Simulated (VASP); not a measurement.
# Mg3S2 in VASP: notebook

Runs on Mg3S2. Level: PBE. Tasks: single point.

All numbers are computed with VASP 6.6.1; they aren't measurements. Logs are shortened: lines on timing, memory, paths and dates and some standing lists are left out, and cuts for length are marked.

### 1 The cell of the first run

The typed cell holds 10 atoms: a = 3.653 Å, b = 3.653 Å, c = 17.298 Å, α = 90.18°, β = 90.16°, γ = 60.00°.

### 2 Single point, PBE

INCAR

```
  PREC = Accurate
  ENCUT = 600
  EDIFF = 1E-6
  ISMEAR = 0
  SIGMA = 0.2
  LREAL = F
  LASPH = T
  NELM = 120
  ALGO = Normal
  ISIF = 2
  LWAVE = F
  LCHARG = F
  GGA = PE
  NBANDS = 29
  GGA_COMPAT = F
```

KPOINTS

```
regular mesh
0
Gamma
  8 8 2
```

POSCAR

```
Mg3S2
1.0
    1.8269983268      3.1636339628      0.0068191765
   -1.8259659088      3.1637965751     -0.0052220656
   -0.0503325216     -0.0627959598     17.2977186218
Mg S
6 4
Direct
    0.5837920125      0.8340571338      0.1765594588
    0.9180937221      0.1687710954      0.6765447642
    0.2484668847      0.4974509450      0.8234858488
    0.2491799006      0.4987989340      0.3234887870
    0.9161655744      0.1661378298      0.9994022315
    0.5839473151      0.8340967397      0.4993823925
    0.2502885781      0.5002826935      0.0884311732
    0.2512326438      0.5021079078      0.5883469539
    0.9167098615      0.1663738369      0.4121272151
    0.5821235072      0.8319228840      0.9122311751
```

Potentials or basis: VASP PAW PBE potentials, release 64 (Mg, S).

Started as:

```
> cat potpaw_PBE.64/Mg/POTCAR potpaw_PBE.64/S/POTCAR > POTCAR
> mpirun -np 1 vasp_std > vasp.out
```

OUTCAR:

```text
PREC = Accurate
   ENCUT = 600
   EDIFF = 1E-6
   ISMEAR = 0
   LREAL = F
   LASPH = T
   NELM = 120
   ISIF = 2
   GGA = PE

 ion  position               nearest neighbor table
   1  0.584  0.834  0.177-   7 2.60   7 2.60   7 2.60   4 3.30   4 3.30   4 3.31
   2  0.918  0.169  0.677-   8 2.60   8 2.60   8 2.61   3 3.28   3 3.31   3 3.32
   3  0.248  0.497  0.823-  10 2.61  10 2.61  10 2.61   2 3.28   2 3.31   2 3.32
   4  0.249  0.499  0.323-   9 2.61   9 2.61   9 2.61   1 3.30   1 3.30   1 3.31
   5  0.916  0.166  0.999-  10 2.59  10 2.59  10 2.59   7 2.61   7 2.61   7 2.61
   6  0.584  0.834  0.499-   9 2.59   9 2.59   9 2.59   8 2.61   8 2.61   8 2.61
   7  0.250  0.500  0.088-   1 2.60   1 2.60   1 2.60   5 2.61   5 2.61   5 2.61
   8  0.251  0.502  0.588-   2 2.60   2 2.60   2 2.61   6 2.61   6 2.61   6 2.61
   9  0.917  0.166  0.412-   6 2.59   6 2.59   6 2.59   4 2.61   4 2.61   4 2.61
  10  0.582  0.832  0.912-   5 2.59   5 2.59   5 2.59   3 2.61   3 2.61   3 2.61

  LATTYP: Found a triclinic cell.
 ALAT       =     6.3268958652
 B/A-ratio  =     0.5773738280
 C/A-ratio  =     2.9143693462
 COS(alpha) =     0.0003217425
 COS(beta)  =     0.1734561395
 COS(gamma) =     0.8660009961

  Lattice vectors:

 A1 = (   5.4789301444,  -3.1639591874,   0.0172633077)
 A2 = (   3.6529642356,  -0.0001626123,   0.0120412421)
 A3 = (  -0.0513649396,  -6.3902264977,  17.2961215109)

Analysis of symmetry for initial positions (statically):
=====================================================================
 Subroutine PRICEL returns:
 Original cell was already a primitive cell.

 Routine SETGRP: Setting up the symmetry group for a
 triclinic supercell.

 Subroutine GETGRP returns: Found  1 space group operations
 (whereof  1 operations were pure point group operations)
 out of a pool of  2 trial point group operations.

The static configuration has the point symmetry C_1 .

Analysis of symmetry for dynamics (positions and initial velocities):
=====================================================================
 Subroutine PRICEL returns:
 Original cell was already a primitive cell.

 Routine SETGRP: Setting up the symmetry group for a
 triclinic supercell.

 Subroutine GETGRP returns: Found  1 space group operations
 (whereof  1 operations were pure point group operations)
 out of a pool of  2 trial point group operations.

The dynamic configuration has the point symmetry C_1 .

 Subroutine INISYM returns: Found  1 space group operations
 (whereof  1 operations are pure point group operations),
 and found     1 'primitive' translations

----------------------------------------------------------------------------------------

                                     Primitive cell

  volume of cell :     199.9108

  direct lattice vectors                    reciprocal lattice vectors
     1.826998327  3.163633963  0.006819177     0.273752802  0.157997022  0.001370137
    -1.825965909  3.163796575 -0.005222066    -0.273742514  0.158086757 -0.000222627
    -0.050332522 -0.062795960 17.297718622    -0.000190561 -0.000014561  0.057810484

  length of vectors
     3.653292931  3.652914937 17.297905833     0.316078365  0.316111430  0.057810800

  position of ions in fractional coordinates (direct lattice)
     0.583792012  0.834057134  0.176559459
     0.918093722  0.168771095  0.676544764
     0.248466885  0.497450945  0.823485849
     0.249179901  0.498798934  0.323488787
     0.916165574  0.166137830  0.999402231
     0.583947315  0.834096740  0.499382393
     0.250288578  0.500282693  0.088431173
     0.251232644  0.502107908  0.588346954
     0.916709862  0.166373837  0.412127215
     0.582123507  0.831922884  0.912231175

  ion indices of the primitive-cell ions
   primitive index   ion index
                 1           1
                 2           2
                 3           3
                 4           4
                 5           5
                 6           6
                 7           7
                 8           8
                 9           9
                10          10

----------------------------------------------------------------------------------------

 KPOINTS: regular mesh

Automatic generation of k-mesh.
 Grid dimensions read from file:
 generate k-points for:    8    8    2

 Generating k-lattice:

  Cartesian coordinates                     Fractional coordinates (reciprocal lattice)
     0.034219100  0.019749628  0.000171267     0.125000000 -0.000000000  0.000000000
    -0.034217814  0.019760845 -0.000027828    -0.000000000  0.125000000  0.000000000
    -0.000095280 -0.000007280  0.028905242     0.000000000  0.000000000  0.500000000

  Length of vectors
     0.039509796  0.039513929  0.028905400

  Shift w.r.t. Gamma in fractional coordinates (k-lattice)
     0.000000000  0.000000000  0.000000000

 Subroutine IBZKPT returns following result:
 ===========================================

 Found     68 irreducible k-points:

 Following reciprocal coordinates:
            Coordinates               Weight
  0.000000  0.000000  0.000000      1.000000
  0.125000  0.000000  0.000000      2.000000
  0.250000  0.000000  0.000000      2.000000
  0.375000  0.000000  0.000000      2.000000
  0.500000  0.000000  0.000000      1.000000
 -0.000000  0.125000  0.000000      2.000000
[... 16 lines left out ...]
  0.125000  0.375000  0.000000      2.000000
  0.250000  0.375000  0.000000      2.000000
 [... further k-points ...]
   k-points           NKPTS =     68   k-points in BZ     NKDIM =     68   number of bands    NBANDS=     29
   number of dos      NEDOS =    301   number of ions     NIONS =     10
   total plane-waves  NPLWV = 126000
   dimension x,y,z NGX =    30 NGY =   30 NGZ =  140
   dimension x,y,z NGXF=    60 NGYF=   60 NGZF=  280
   ions per type =               6   4
   NGX,Y,Z   is equivalent  to a cutoff of  13.65, 13.65, 13.46 a.u.
   NGXF,Y,Z  is equivalent  to a cutoff of  27.30, 27.31, 26.91 a.u.
 SYSTEM =  unknown system
   PREC   = accura    normal or accurate (medium, high low for compatibility)
   ISTART =      0    job   : 0-new  1-cont  2-samecut
   ICHARG =      2    charge: 1-file 2-atom 10-const
   ISPIN  =      1    spin polarized calculation?
   LNONCOLLINEAR =      F non collinear calculations
   LSORBIT =      F    spin-orbit coupling
   LASPH  =      T    aspherical Exc in radial PAW
   ENCUT  =  600.0 eV  44.10 Ry    6.64 a.u.   7.30  7.30 34.55*2*pi/ulx,y,z
   NELM   =    120;   NELMIN=  2; NELMDL= -5     # of ELM steps
   EDIFF  = 0.1E-05   stopping-criterion for ELM
   LREAL  =      F    real-space projection
[... 7 lines left out ...]
   TEBEG  =    0.0;   TEEND  =   0.0 temperature during run
   PSTRESS=    0.0 pullay stress
   NELECT =      36.0000    total number of electrons
   NUPDOWN=      -1.0000    fix difference up-down
   EMIN   =  10.00;   EMAX   =-10.00  energy-range for DOS
   EFERMI =   0.00;   METHOD = LEGACY
   ISMEAR =     0;   SIGMA  =   0.20  broadening in eV -4-tet -1-fermi 0-gaus
   EFERMI_NEDOS =   21; number of points for ismear=-14 and -15
   IALGO  =     38    algorithm
   IMIX   =      4    mixing-type and parameters
     AMIX     =   0.40;   BMIX     =  1.00
     AMIX_MAG =   1.60;   BMIX_MAG =  1.00
  volume/ion in A,a.u.               =      19.99       134.91
  Fermi-wavevector in a.u.,A,eV,Ry     =   0.924479  1.747012 11.628368  0.854661
  Thomas-Fermi vector in A             =   2.050229
   LORBIT       =      0    0 simple, 1 ext, 2 COOP (PROOUT), +10 PAW based schemes
   GGA     = PE    functional components
   LHFCALC =     F    Hartree Fock is set to
   AEXX    =    0.0000 exact exchange contribution
   IVDW    =     0    specifies the selected vdW correction
   LEPSILON=     F    determine dielectric tensor
   LRPA    =     F    only Hartree local field effects (RPA)
 non-spin polarized calculation
 Gauss-broadening in eV      SIGMA  =   0.20
  energy-cutoff  :      600.00
  volume of cell :      199.91
 maximum number of plane-waves:      6725
 NGX is ok and might be reduce to    30

 number of electron      35.9999998 magnetization

 Free energy of the ion-electron system (eV)
  ---------------------------------------------------
  ext. energy  EPLUGINS =         0.00000000
  ---------------------------------------------------
  free energy    TOTEN  =       -35.82800884 eV

  energy without entropy =      -35.80557699  energy(sigma->0) =      -35.81679292

 E-fermi :   4.4403     XC(G=0):  -9.1102

 val. band max:        4.4321645634   @ k =  -0.3750   0.3750   0.0000
 cond. band min:       4.4404703568   @ k =   0.5000   0.0000   0.5000
 fundamental gap:      0.0083057935
 Fermi energy:         4.4403425263

 k-point     1 :       0.0000    0.0000    0.0000
  band No.  band energies     occupation
      1      -9.9345      2.00000
      2      -9.9210      2.00000
      3      -9.3215      2.00000
      4      -9.3009      2.00000
      5      -2.1893      2.00000
      6      -1.6618      2.00000
[... 21 lines left out ...]
     28       9.9644      0.00000
     29      10.5931      0.00000

 k-point     2 :       0.1250    0.0000    0.0000
  band No.  band energies     occupation
      1      -9.8074      2.00000
      2      -9.7946      2.00000
      3      -9.2218      2.00000
      4      -9.2028      2.00000
      5      -2.0031      2.00000
      6      -1.5059      2.00000
[... 21 lines left out ...]
     28       9.9911      0.00000
     29      10.2615      0.00000

 k-point     3 :       0.2500    0.0000    0.0000
  band No.  band energies     occupation
      1      -9.4630      2.00000
      2      -9.4525      2.00000
      3      -8.9671      2.00000
      4      -8.9526      2.00000
      5      -1.4800      2.00000
      6      -1.1161      2.00000
[... 638 lines left out ...]
      5      -1.1189      2.00000
      6      -1.0569      2.00000
[... 21 lines left out ...]
     28       9.0489      0.00000
     29       9.2298      0.00000

 k-point    24 :       0.2500    0.3750    0.0000
  band No.  band energies     occupation
      1      -9.1769      2.00000
      2      -9.1686      2.00000
      3      -8.7774      2.00000
      4      -8.7670      2.00000
      5      -1.1190      2.00000
      6      -1.0576      2.00000
[... 21 lines left out ...]
     28       9.0460      0.00000
     29       9.2291      0.00000

 [... further k-points ...]

------------------------ aborting loop because EDIFF is reached ----------------------------------------

  FORCE on cell =-STRESS in cart. coord.  units (eV):
  Direction    XX          YY          ZZ          XY          YZ          ZX
  --------------------------------------------------------------------------------------
  -------------------------------------------------------------------------------------
  Total       -0.3749138     -0.3945540     -0.1318552     -0.0084675      0.0143277     -0.0014242
  in kB       -3.0047321     -3.1621383     -1.0567483     -0.0678627      0.1148288     -0.0114138
  external PRESSURE =      -2.4078729 kB  Pullay stress =       0.0000000 kB

 VOLUME and BASIS-vectors are now :
 -----------------------------------------------------------------------------
  energy-cutoff  :      600.00
  volume of cell :      199.91
      direct lattice vectors                 reciprocal lattice vectors
     1.826998327  3.163633963  0.006819177     0.273752802  0.157997022  0.001370137
    -1.825965909  3.163796575 -0.005222066    -0.273742514  0.158086757 -0.000222627
    -0.050332522 -0.062795960 17.297718622    -0.000190561 -0.000014561  0.057810484

 POSITION                                       TOTAL-FORCE (eV/Angst)
 -----------------------------------------------------------------------------------
     -0.46526      4.47460      3.05370         0.000478     -0.000049     -0.004799
      1.33513      3.39599     11.70806        -0.000452     -0.002131     -0.005269
     -0.49583      2.30818     14.24352        -0.001662      0.001882      0.008007
     -0.47182      2.34610      5.59471         0.000669      0.001564      0.004548
      1.32017      3.36128     17.29276         0.000497     -0.000097      0.008985
     -0.48130      4.45495      8.63780        -0.000576      0.000529      0.004411
     -0.46067      2.36906      1.52875        -0.001377     -0.000103     -0.018374
     -0.48744      2.34643     10.17615         0.002022     -0.001518     -0.013960
      1.35029      3.40063      7.13424        -0.001468     -0.000243      0.012598
     -0.50144      4.41638     15.77914         0.001870      0.000168      0.003850
 -----------------------------------------------------------------------------------
    total drift:                               -0.000022     -0.000422      0.001100

  FREE ENERGIE OF THE ION-ELECTRON SYSTEM (eV)
  ---------------------------------------------------
  free  energy   TOTEN  =       -35.8280088402 eV

  energy  without entropy=      -35.8055769901  energy(sigma->0) =      -35.81679292
```

Run time: 6.8 min. Hardware: 1 thread of Oxide Virtual Turin-like, shared host; peak memory 0.55 GiB.

Results:

* Free energy: -35.8280 eV
* Pressure: -0.2 GPa
* Largest force: 0.018 eV/Å
* Band gap on the k mesh: zero (bands 18 and 19 overlap by 0.08 eV)

Forces in eV/Å, atoms in the order of the input:
```
Mg   0.000  0.000 -0.005
Mg   0.000 -0.002 -0.005
Mg  -0.002  0.002  0.008
Mg   0.001  0.002  0.005
Mg   0.000  0.000  0.009
Mg  -0.001  0.001  0.004
S   -0.001  0.000 -0.018
S    0.002 -0.002 -0.014
S   -0.001  0.000  0.013
S    0.002  0.000  0.004
```

Caveat: semilocal functionals underestimate gaps, and a narrow one can read as zero.

### 3 Single point, PBE (18.17 Å³/atom)

This run uses another cell than the first one, of 18.17 Å³/atom.

INCAR

```
SYSTEM = Mg3S2
PREC     = Accurate       ! precision mode
ENCUT    = 600            ! plane-wave cutoff, eV
EDIFF    = 1E-6           ! SCF threshold, eV
ISMEAR   = 0              ! smearing method
SIGMA    = 0.1            ! smearing width, eV
LREAL    = .False.        ! projectors in reciprocal space
LASPH    = .True.         ! aspherical terms in the spheres
NELM     = 120            ! most SCF steps
ALGO     = Normal         ! electronic algorithm
ISIF     = 2              ! what is computed and relaxed
LWAVE    = .False.        ! write WAVECAR
LCHARG   = .False.        ! write CHGCAR
GGA      = PE             ! functional
NBANDS   = 29             ! bands
GGA_COMPAT= .False.
```

KPOINTS

```
regular mesh
0
Gamma
  10 10 2
  0 0 0
```

POSCAR

```
Mg3S2
1.0
    3.5329395833     -0.0003474852      0.0109089234
   -1.7661864387      3.0597942470      0.0004310046
   -0.0518956029     -0.0323054438     16.8094177730
Mg S
6 4
Direct
    0.5833325792      0.4166650385      0.1785711131
    0.9166669564      0.0833340546      0.6785661137
    0.2499981648      0.7499965108      0.8213153973
    0.2500024684      0.7500039186      0.3213107138
    0.9166656719      0.0833321235      0.9994612783
    0.5833332038      0.4166674914      0.4994533401
    0.2500001644      0.7499991076      0.0894547695
    0.2500012118      0.7500016630      0.5894487924
    0.9166674289      0.0833347999      0.4112059743
    0.5833321503      0.4166652921      0.9112125074
```

Potentials or basis: VASP PAW PBE potentials, release 64 (Mg, S).

Started as:

```
> cat potpaw_PBE.64/Mg/POTCAR potpaw_PBE.64/S/POTCAR > POTCAR
> mpirun -np 1 vasp_std > vasp.out
```

Wall time 4.1 min (1 thread of Oxide Virtual Turin-like, shared host); peak memory 0.37 GiB.

Results (log left out):

```
Free energy            : -35.5181 eV
Pressure               : 6.1 GPa
Largest force          : 0.008 eV/Å
Band gap on the k mesh : 0.02 eV (least direct gap 0.56 eV)
```

Forces in eV/Å, atoms in the order of the input:
```
Mg   0.000  0.000 -0.001
Mg   0.000  0.000 -0.001
Mg   0.000  0.000  0.004
Mg   0.000  0.000  0.004
Mg   0.000  0.000 -0.003
Mg   0.000  0.000 -0.002
S    0.000  0.000 -0.008
S    0.000  0.000 -0.008
S    0.000  0.000  0.008
S    0.000  0.000  0.008
```

Levels at points of the mesh, in eV from the valence-band top:
| k point | band 16 | band 17 | band 18 | band 19 | band 20 | band 21 |
| --- | --- | --- | --- | --- | --- | --- |
| (0.00, 0.00, 0.00) | -1.81 | -1.81 | -1.39 | 1.95 | 3.28 | 3.44 |
| (0.50, 0.00, 0.00) | -2.71 | -0.88 | -0.56 | 0.02 | 0.40 | 1.96 |
| (0.00, 0.00, 0.50) | -1.81 | -1.81 | -1.81 | 2.65 | 2.65 | 3.44 |
| (0.50, 0.00, 0.50) | -2.72 | -0.64 | -0.64 | 0.05 | 0.05 | 2.29 |

Caveat: the cell stands under pressure.
